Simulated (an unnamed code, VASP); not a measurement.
## Two plane-wave programs on AlClF2

```
Al Cl F
1.0
     0.00000    5.34165    2.60696
     2.60675    0.00000    2.60696
     2.60675    5.34165    0.00000
Al Cl F
1 1 2
Cartesian
  0.0000 0.0000 0.0000
  2.6067 5.3417 2.6070
  2.6067 1.6406 2.6070
  2.6067 9.0427 2.6070
```

Alike in both runs: functional PBE; k mesh 6 × 6 × 6; occupations gaussian, width 0.1 eV; no spin polarisation.

The unnamed code relaxed the structure, and its values are those at the end. VASP's run is a single point on that final structure, the one shown.

|  | VASP | unnamed code |
| --- | --- | --- |
| version | VASP 6.6.1 | unnamed code |
| potentials or method | VASP PAW PBE potentials, release 64 (Al, Cl, F) | scalar-relativistic, plane waves, PAW |
| plane-wave cutoff (eV) | 520 | 420 |
| valence electrons in the cell | 24 | 24 |

```csv
,VASP,unnamed code,unnamed code less VASP
gap on the k mesh at the Fermi level (eV),3.92,3.92,+0.005
least direct gap on the mesh (eV),4.46,4.48,+0.017
pressure (GPa),0.2,0.1,-0.17
rms of the force components (eV/Å),0.073,0.004,-0.0691
```

With one functional, cell and mesh, what is left measures potentials, basis and numerics.

How long it took:

|  | unnamed code | VASP |
| --- | --- | --- |
| wall time | 83 s | not given |
| run on | 1 thread | 1 core |
| processor | Arm Neoverse V2 | Intel Xeon 6975P-C (Granite Rapids) |
| launch command | `dft run input.yaml --threads 1 --pin off --max-ram 2560MiB --backend cpu --events-out ev --progress --plain --runs-dir out` | `mpirun -np 1 vasp_std > vasp.out` |

Each time is that of a single run on a host shared with other jobs, which can slow it. The unnamed code's time covers its whole relaxation, of 28 steps. The unnamed code was a development build.
